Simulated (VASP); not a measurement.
Input of a VASP 6.6.1 run:

The input INCAR:

```
SYSTEM = MgZr2N2
ALGO     = Normal         ! electronic algorithm
EDIFF    = 1E-6           ! SCF threshold, eV
ENCUT    = 600            ! plane-wave cutoff, eV
GGA      = PE             ! functional
GGA_COMPAT= .False.      
ISIF     = 2              ! what is computed and relaxed
ISMEAR   = 0              ! smearing method
LASPH    = .True.         ! aspherical terms in the spheres
LCHARG   = .False.        ! write CHGCAR
LREAL    = .False.        ! projectors in reciprocal space
LWAVE    = .False.        ! write WAVECAR
NBANDS   = 26             ! bands
NELM     = 120            ! most SCF steps
PREC     = Accurate       ! precision mode
SIGMA    = 0.15           ! smearing width, eV
```

The input KPOINTS:

```
k-points
0
Gamma
  3 3 3
  0 0 0
```

The input POSCAR:

```
MgZr2N2
1.0
    4.5477261150     -0.0000000031      0.0000000000
   -2.2738630548      3.9384463466      0.0000000000
    0.0000000000      0.0000000000      5.1612187030
Mg Zr N
1 2 2
Direct
    0.0000000000      0.0000000000      0.6633322687
    0.3333333333      0.6666666667      0.1632896427
    0.6666666667      0.3333333333      0.1632896427
    0.0000000000      0.0000000000      0.0372034003
    0.0000000000      0.0000000000      0.2893997857
```

Potentials or basis: VASP PAW PBE potentials, release 64 (Mg, Zr_sv, N).

The run is started by

```console
$ cat potpaw_PBE.64/Mg/POTCAR potpaw_PBE.64/Zr_sv/POTCAR potpaw_PBE.64/N/POTCAR > POTCAR
$ mpirun -np 1 vasp_std > vasp.out
```

What does it give for the largest force?

0.140 eV/Å.

Predict the pressure.

0.1 GPa.

Forces on the atoms (eV/Å):
```
Mg   0.000  0.000 -0.004
Zr   0.000  0.000  0.000
Zr   0.000  0.000  0.000
N    0.000  0.000 -0.137
N    0.000  0.000  0.140
```

Caveat: the k points lie up to 0.53 Å⁻¹ apart, too coarse for converged energies and pressures of a metal.

The PBE single point behind this (5 atoms in its input) took 19 s (wall time) on one MPI rank of Intel Xeon 8481C. The host was shared with other jobs, which can slow a run.
